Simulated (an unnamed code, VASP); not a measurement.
**Two plane-wave programs on KCl**

INCAR

```
SYSTEM = KCl
PREC = Accurate ; ENCUT = 520
EDIFF = 1E-6 ; ISMEAR = 0
SIGMA = 0.05 ; LREAL = .False.
LASPH = .True. ; NELM = 60
ALGO = Normal ; ISIF = 2
LWAVE = .False. ; LCHARG = .False.
GGA = PE ; NBANDS = 24
```

The input KPOINTS:

```
Automatic mesh
0
Gamma
  6 6 6
  0 0 0
```

File POSCAR:

```
KCl
1.0
    0.0000000000     -3.1526229552     -3.2641059039
   -3.1526229552      0.0000000000     -3.2641059039
    3.1526229552      3.1526229552     -6.5282118077
K Cl
2 2
Direct
   -0.0626836044      0.0808071280      0.0000000000
    0.5626836044      0.4191928720      0.5000000000
    0.7500000000      0.7500000000      0.7500000000
    0.2500000000      0.2500000000      0.2500000000
```

Input for the unnamed code:

```yaml
crystal:
  lattice:
    - [0.0, -3.1526229552, -3.2641059039]
    - [-3.1526229552, 0.0, -3.2641059039]
    - [3.1526229552, 3.1526229552, -6.5282118077]
  atoms:
    - { symbol: K, position: [-0.0626836044, 0.080807128, 0.0] }
    - { symbol: K, position: [0.5626836044, 0.419192872, 0.5] }
    - { symbol: Cl, position: [0.75, 0.75, 0.75] }
    - { symbol: Cl, position: [0.25, 0.25, 0.25] }
basis:
  ecutwfc: 420
kpoints:
  mp_grid: { grid: [6, 6, 6] }
hamiltonian:
  xc: pbe
  pseudopotentials: { kind: paw }
scf:
  occupations: { method: gaussian, width: 0.05 }
output:
  forces: true
  stress: true
  eigenvalues: true
```

Change from the starting cell: mode 4 frozen in at -0.331 Å, strain +e along z and -e/2 along x and y +0.0233.

Alike in both runs: task single point; functional PBE; k mesh 6 × 6 × 6; occupations gaussian, width 0.05 eV; no spin polarisation.

|  | VASP | unnamed code |
| --- | --- | --- |
| version | VASP 6.6.1 | unnamed code |
| potentials or method | VASP PAW PBE potentials, release 64 (K_sv, Cl) | scalar-relativistic, plane waves, PAW |
| plane-wave cutoff (eV) | 520 | 420 |
| valence electrons in the cell | 32 | 32 |

|  | VASP | unnamed code | unnamed code less VASP |
| --- | --- | --- | --- |
| gap on the k mesh at the Fermi level (eV) | 5.03 | 5.04 | +0.001 |
| least direct gap on the mesh (eV) | 5.03 | 5.04 | +0.001 |
| pressure (GPa) | 0.9 | 0.8 | -0.03 |
| traceless stress, the component that is largest in VASP (GPa) | -1.37 | -1.34 | +0.027 |
| rms of the force components (eV/Å) | 0.207 | 0.204 | -0.0034 |

Atom by atom the forces differ by 0.003 eV/Å (rms over components).

Time and hardware:

- unnamed code: 31 s of wall time on 1 thread of an Arm Neoverse N1, started by `dft run input.yaml --threads 1 --pin off --max-ram 2048MiB --backend cpu --events-out ev --progress --plain --runs-dir out`.

Each time is that of a single run on a host shared with other jobs, which can slow it. A run may also have computed things that aren't shown. The unnamed code was a development build. These times show the scale of the cost.
